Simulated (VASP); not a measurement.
# Cs2SnI6 (Fm-3m) in VASP: further runs

Runs on Cs2SnI6. Level: PBE+D3(BJ). Tasks: single point, relaxation of cell and atoms.

All numbers are computed with VASP 6.6.1; they aren't measurements. Logs are shortened: lines on timing, memory, paths and dates and some standing lists are left out, and cuts for length are marked.

### Step 1. The cell of the first run

The structure is cubic, space group Fm-3m (No. 225). Conventional cell: a = 11.641 Å, b = 11.641 Å, c = 11.641 Å, α = 90.00°, β = 90.00°, γ = 90.00°. Within 5.4 Å of Cs (site symmetry -43m) lie 12 I at 4.12 Å and 4 Sn at 5.04 Å. Within 3.8 Å of Sn (site symmetry m-3m) lie 6 I at 2.89 Å. Within 3.8 Å of I (site symmetry 4mm) lie 1 Sn at 2.89 Å.

### Step 2. Single point, PBE+D3(BJ)

The input, INCAR:

```
SYSTEM = Cs2SnI6
PREC = Accurate
ENCUT = 500
EDIFF = 1E-6
ISMEAR = 0
SIGMA = 0.01
LREAL = .False.
LASPH = .True.
NELM = 120
ALGO = Normal
ISIF = 2
LWAVE = .False.
LCHARG = .False.
GGA = PE
IVDW = 12
NBANDS = 47
GGA_COMPAT = .False.
```

The input, KPOINTS:

```
Automatic mesh
0
Gamma
  6 6 6
  0 0 0
```

The input, POSCAR:

```
Cs2SnI6
1.0
    0.0000000000      5.8204701623      5.8204701623
    5.8204701623      0.0000000000      5.8204701623
    5.8204701623      5.8204701623      0.0000000000
Cs Sn I
2 1 6
Direct
    0.2500000000      0.2500000000      0.2500000000
    0.7500000000      0.7500000000      0.7500000000
    0.0000000000      0.0000000000      0.0000000000
    0.7513797832      0.2486202168      0.2486202168
    0.2486202168      0.7513797832      0.2486202168
    0.2486202168      0.7513797832      0.7513797832
    0.7513797832      0.2486202168      0.7513797832
    0.2486202168      0.2486202168      0.7513797832
    0.7513797832      0.7513797832      0.2486202168
```

Potentials or basis: VASP PAW PBE potentials, release 64 (Cs_sv, Sn_d, I).

Run with:

```
> cat potpaw_PBE.64/Cs_sv/POTCAR potpaw_PBE.64/Sn_d/POTCAR potpaw_PBE.64/I/POTCAR > POTCAR
> mpirun -np 1 vasp_std > vasp.out
```

OUTCAR:

```text
SYSTEM = Cs2SnI6
   PREC = Accurate
   ENCUT = 500
   EDIFF = 1E-6
   ISMEAR = 0
   LREAL = .False.
   LASPH = .True.
   NELM = 120
   ISIF = 2
   GGA = PE
   IVDW = 12
 IVDW          = 12

 ion  position               nearest neighbor table
   1  0.250  0.250  0.250-
   2  0.750  0.750  0.750-
   3  0.000  0.000  0.000-   4 2.89   5 2.89   6 2.89   7 2.89   8 2.89   9 2.89
   4  0.751  0.249  0.249-   3 2.89
   5  0.249  0.751  0.249-   3 2.89
   6  0.249  0.751  0.751-   3 2.89
   7  0.751  0.249  0.751-   3 2.89
   8  0.249  0.249  0.751-   3 2.89
   9  0.751  0.751  0.249-   3 2.89

  LATTYP: Found a face centered cubic cell.
 ALAT       =    11.6409403246

  Lattice vectors:

 A1 = (   0.0000000000,   5.8204701623,   5.8204701623)
 A2 = (   5.8204701623,   0.0000000000,   5.8204701623)
 A3 = (   5.8204701623,   5.8204701623,   0.0000000000)

Analysis of symmetry for initial positions (statically):
=====================================================================
 Subroutine PRICEL returns:
 Original cell was already a primitive cell.

 Routine SETGRP: Setting up the symmetry group for a
 face centered cubic supercell.

 Subroutine GETGRP returns: Found 48 space group operations
 (whereof 48 operations were pure point group operations)
 out of a pool of 48 trial point group operations.

The static configuration has the point symmetry O_h .

Analysis of symmetry for dynamics (positions and initial velocities):
=====================================================================
 Subroutine PRICEL returns:
 Original cell was already a primitive cell.

 Routine SETGRP: Setting up the symmetry group for a
 face centered cubic supercell.

 Subroutine GETGRP returns: Found 48 space group operations
 (whereof 48 operations were pure point group operations)
 out of a pool of 48 trial point group operations.

The dynamic configuration has the point symmetry O_h .

 Subroutine INISYM returns: Found 48 space group operations
 (whereof 48 operations are pure point group operations),
 and found     1 'primitive' translations

----------------------------------------------------------------------------------------

                                     Primitive cell

  volume of cell :     394.3703

  direct lattice vectors                    reciprocal lattice vectors
     0.000000000  5.820470162  5.820470162    -0.085903713  0.085903713  0.085903713
     5.820470162  0.000000000  5.820470162     0.085903713 -0.085903713  0.085903713
     5.820470162  5.820470162  0.000000000     0.085903713  0.085903713 -0.085903713

  length of vectors
     8.231387843  8.231387843  8.231387843     0.148789596  0.148789596  0.148789596

  position of ions in fractional coordinates (direct lattice)
     0.250000000  0.250000000  0.250000000
     0.750000000  0.750000000  0.750000000
     0.000000000  0.000000000  0.000000000
     0.751379783  0.248620217  0.248620217
     0.248620217  0.751379783  0.248620217
     0.248620217  0.751379783  0.751379783
     0.751379783  0.248620217  0.751379783
     0.248620217  0.248620217  0.751379783
     0.751379783  0.751379783  0.248620217

  ion indices of the primitive-cell ions
   primitive index   ion index
                 1           1
                 2           2
                 3           3
                 4           4
                 5           5
                 6           6
                 7           7
                 8           8
                 9           9

----------------------------------------------------------------------------------------

 KPOINTS: Automatic mesh

Automatic generation of k-mesh.
 Grid dimensions read from file:
 generate k-points for:    6    6    6

 Generating k-lattice:

  Cartesian coordinates                     Fractional coordinates (reciprocal lattice)
    -0.014317286  0.014317286  0.014317286     0.166666667  0.000000000  0.000000000
     0.014317286 -0.014317286  0.014317286     0.000000000  0.166666667  0.000000000
     0.014317286  0.014317286 -0.014317286     0.000000000  0.000000000  0.166666667

  Length of vectors
     0.024798266  0.024798266  0.024798266

  Shift w.r.t. Gamma in fractional coordinates (k-lattice)
     0.000000000  0.000000000  0.000000000

 Subroutine IBZKPT returns following result:
 ===========================================

 Found     16 irreducible k-points:

 Following reciprocal coordinates:
            Coordinates               Weight
  0.000000  0.000000  0.000000      1.000000
  0.166667  0.000000  0.000000      8.000000
  0.333333  0.000000  0.000000      8.000000
  0.500000  0.000000  0.000000      4.000000
  0.166667  0.166667  0.000000      6.000000
  0.333333  0.166667  0.000000     24.000000
[... 8 lines left out ...]
 -0.333333  0.333333  0.166667     24.000000
 -0.333333  0.500000  0.166667     12.000000
   k-points           NKPTS =     16   k-points in BZ     NKDIM =     16   number of bands    NBANDS=     47
   number of dos      NEDOS =    301   number of ions     NIONS =      9
   total plane-waves  NPLWV = 216000
   dimension x,y,z NGX =    60 NGY =   60 NGZ =   60
   dimension x,y,z NGXF=   120 NGYF=  120 NGZF=  120
   ions per type =               2   1   6
   NGX,Y,Z   is equivalent  to a cutoff of  12.12, 12.12, 12.12 a.u.
   NGXF,Y,Z  is equivalent  to a cutoff of  24.24, 24.24, 24.24 a.u.
 SYSTEM =  Cs2SnI6
   PREC   = accura    normal or accurate (medium, high low for compatibility)
   ISTART =      0    job   : 0-new  1-cont  2-samecut
   ICHARG =      2    charge: 1-file 2-atom 10-const
   ISPIN  =      1    spin polarized calculation?
   LNONCOLLINEAR =      F non collinear calculations
   LSORBIT =      F    spin-orbit coupling
   LASPH  =      T    aspherical Exc in radial PAW
   ENCUT  =  500.0 eV  36.75 Ry    6.06 a.u.  15.01 15.01 15.01*2*pi/ulx,y,z
   NELM   =    120;   NELMIN=  2; NELMDL= -5     # of ELM steps
   EDIFF  = 0.1E-05   stopping-criterion for ELM
   LREAL  =      F    real-space projection
   EDIFFG = 0.1E-04   stopping-criterion for IOM
   NSW    =      0    number of steps for IOM
   IBRION =     -1    ionic relax: 0-MD 1-quasi-New 2-CG
   NFREE  =      0    steps in history (QN), initial steepest desc. (CG)
   ISIF   =      2    stress and relaxation
   ISYM   =      2    0-nonsym 1-usesym 2-fastsym
   POTIM  = 0.5000    time-step for ionic-motion
   TEBEG  =    0.0;   TEEND  =   0.0 temperature during run
   PSTRESS=    0.0 pullay stress
   NELECT =      74.0000    total number of electrons
   NUPDOWN=      -1.0000    fix difference up-down
   EMIN   =  10.00;   EMAX   =-10.00  energy-range for DOS
   EFERMI =   0.00;   METHOD = LEGACY
   ISMEAR =     0;   SIGMA  =   0.01  broadening in eV -4-tet -1-fermi 0-gaus
   EFERMI_NEDOS =   21; number of points for ismear=-14 and -15
   IALGO  =     38    algorithm
   IMIX   =      4    mixing-type and parameters
     AMIX     =   0.40;   BMIX     =  1.00
     AMIX_MAG =   1.60;   BMIX_MAG =  1.00
  volume/ion in A,a.u.               =      43.82       295.70
  Fermi-wavevector in a.u.,A,eV,Ry     =   0.937240  1.771126 11.951606  0.878418
  Thomas-Fermi vector in A             =   2.064331
   LORBIT       =      0    0 simple, 1 ext, 2 COOP (PROOUT), +10 PAW based schemes
   GGA     = PE    functional components
   LHFCALC =     F    Hartree Fock is set to
   AEXX    =    0.0000 exact exchange contribution
   IVDW    =    12    specifies the selected vdW correction
   LEPSILON=     F    determine dielectric tensor
   LRPA    =     F    only Hartree local field effects (RPA)
 non-spin polarized calculation
 Gauss-broadening in eV      SIGMA  =   0.01
  energy-cutoff  :      500.00
  volume of cell :      394.37
 maximum number of plane-waves:     10086
   NGX = 29   NGY = 29   NGZ = 29

 number of electron      73.9999995 magnetization

 Free energy of the ion-electron system (eV)
  ---------------------------------------------------
  ext. energy  EPLUGINS =         0.00000000
  ---------------------------------------------------
  free energy    TOTEN  =       -22.86283199 eV

  energy without entropy =      -22.86273511  energy(sigma->0) =      -22.86278355

 E-fermi :   1.9108     XC(G=0):  -7.9500

 val. band max:        1.9060793095   @ k =   0.0000   0.0000   0.0000
 cond. band min:       2.2182468630   @ k =   0.1667   0.0000   0.0000
 fundamental gap:      0.3121675535
 Fermi energy:         1.9107882843

 k-point     1 :       0.0000    0.0000    0.0000
  band No.  band energies     occupation
      1     -19.5240      2.00000
      2     -19.5240      2.00000
      3     -19.4778      2.00000
      4     -19.4778      2.00000
      5     -19.4778      2.00000
      6     -18.5153      2.00000
[... 39 lines left out ...]
     46       6.9854      0.00000
     47       6.9854      0.00000

 k-point     2 :       0.1667    0.0000    0.0000
  band No.  band energies     occupation
      1     -19.5240      2.00000
      2     -19.5240      2.00000
      3     -19.4778      2.00000
      4     -19.4778      2.00000
      5     -19.4778      2.00000
      6     -18.5150      2.00000
[... 39 lines left out ...]
     46       7.1656      0.00000
     47       7.2048      0.00000

 k-point     3 :       0.3333    0.0000    0.0000
  band No.  band energies     occupation
      1     -19.5240      2.00000
      2     -19.5240      2.00000
      3     -19.4778      2.00000
      4     -19.4778      2.00000
      5     -19.4778      2.00000
      6     -18.5142      2.00000
[... 639 lines left out ...]
     46       7.9332      0.00000
     47       8.0825      0.00000

 k-point    16 :      -0.3333    0.5000    0.1667
  band No.  band energies     occupation
      1     -19.5240      2.00000
      2     -19.5240      2.00000
      3     -19.4778      2.00000
      4     -19.4778      2.00000
      5     -19.4778      2.00000
      6     -18.5135      2.00000
[... 39 lines left out ...]
     46       8.0708      0.00000
     47       8.1434      0.00000

------------------------ aborting loop because EDIFF is reached ----------------------------------------

 Edisp (eV)   -2.49532

 E8    (eV) :    -1.2159

  FORCE on cell =-STRESS in cart. coord.  units (eV):
  Direction    XX          YY          ZZ          XY          YZ          ZX
  --------------------------------------------------------------------------------------
  -------------------------------------------------------------------------------------
  Total       0.02332     0.02332     0.02332     0.00000    -0.00000    -0.00000
  in kB       0.09475     0.09475     0.09475     0.00000    -0.00000    -0.00000
  external pressure =        0.09 kB  Pullay stress =        0.00 kB

 VOLUME and BASIS-vectors are now :
 -----------------------------------------------------------------------------
  energy-cutoff  :      500.00
  volume of cell :      394.37
      direct lattice vectors                 reciprocal lattice vectors
     0.000000000  5.820470162  5.820470162    -0.085903713  0.085903713  0.085903713
     5.820470162  0.000000000  5.820470162     0.085903713 -0.085903713  0.085903713
     5.820470162  5.820470162  0.000000000     0.085903713  0.085903713 -0.085903713

 POSITION                                       TOTAL-FORCE (eV/Angst)
 -----------------------------------------------------------------------------------
      2.91024      2.91024      2.91024        -0.000000     -0.000000     -0.000000
      8.73071      8.73071      8.73071        -0.000000      0.000000      0.000000
      0.00000      0.00000      0.00000        -0.000000     -0.000000     -0.000000
      2.89417      5.82047      5.82047         0.000923     -0.000000      0.000000
      5.82047      2.89417      5.82047        -0.000000      0.000923      0.000000
      8.74677      5.82047      5.82047        -0.000923     -0.000000      0.000000
      5.82047      8.74677      5.82047        -0.000000     -0.000923      0.000000
      5.82047      5.82047      2.89417        -0.000000     -0.000000      0.000923
      5.82047      5.82047      8.74677        -0.000000     -0.000000     -0.000923
 -----------------------------------------------------------------------------------
    total drift:                                0.000000      0.000000      0.000000

  FREE ENERGIE OF THE ION-ELECTRON SYSTEM (eV)
  ---------------------------------------------------
  free  energy   TOTEN  =       -25.3581509688 eV

  energy  without entropy=      -25.3580540818  energy(sigma->0) =      -25.35810253
```

Wall time 3.3 min (1 thread of Intel Xeon 6975P-C (Granite Rapids), shared host); peak memory 0.62 GiB.

What came out:

- Free energy: -25.3582 eV
- Pressure: 0.0 GPa
- Band gap on the k mesh: zero (filled and empty bands touch)
- Dispersion energy per atom: -0.277 eV

Caveat: semilocal functionals underestimate gaps, and a narrow one can read as zero; spin-orbit coupling is left out, which moves the levels of the heavy elements.

(Continued in part 2 of 2.)

The gap in the log of VASP goes by the Fermi energy; the results here count the filled bands.